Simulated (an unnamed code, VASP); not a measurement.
## NbN in VASP and in the unnamed code

```
Nb N
1.0
     3.11495    0.00000    0.00000
    -1.55748    2.69763    0.00000
     0.00000    0.00000   19.26447
Nb N
2 2
Direct
  0.33333 0.66667 0.32518
  0.66667 0.33333 0.20764
  0.00000 0.00000 0.26641
  0.22222 0.77778 0.45547
```

Alike in both runs: task single point; functional PBE; dispersion D3(BJ); k mesh 9 × 9 × 1; occupations gaussian, width 0.1 eV; collinear spin.

|  | VASP | unnamed code |
| --- | --- | --- |
| version | VASP 6.6.1 | unnamed code |
| potentials or method | VASP PAW PBE potentials, release 64 (Nb_sv, N) | scalar-relativistic, plane waves, PAW |
| plane-wave cutoff (eV) | 520 | 420 |
| valence electrons in the cell | 36 | 36 |

```tsv
	VASP	unnamed code	unnamed code less VASP
gap on the k mesh at the Fermi level (eV)	none	none	-
rms of the force components (eV/Å)	1.027	1.026	-0.0008
net moment per atom (μB)	0.51	0.51	0.000
size of the moment on the site where the two differ most (μB)	1.49	1.96	+0.476
```

Site moments also hang on the region over which each program counts them. Atom by atom the forces differ by 0.007 eV/Å (rms over components). A gap of «none» marks a metal or a gap that the smearing closes. The unnamed code's warnings: xc potential rough in thin density.

Run times:

|  | VASP | unnamed code |
| --- | --- | --- |
| wall time | not given | 66 s |
| run on | 1 core | 1 thread |
| processor | virtual AMD Turin | Arm Neoverse N1 |
| launch command | `mpirun -np 1 vasp_std > vasp.out` | `dft run input.yaml --threads 1 --pin off --max-ram 3072MiB --backend cpu --events-out ev --progress --plain --runs-dir out` |

Each time is that of a single run on a host shared with other jobs, which can slow it. A time includes anything else that the run computed. The unnamed code was a development build. These times show the scale of the cost.
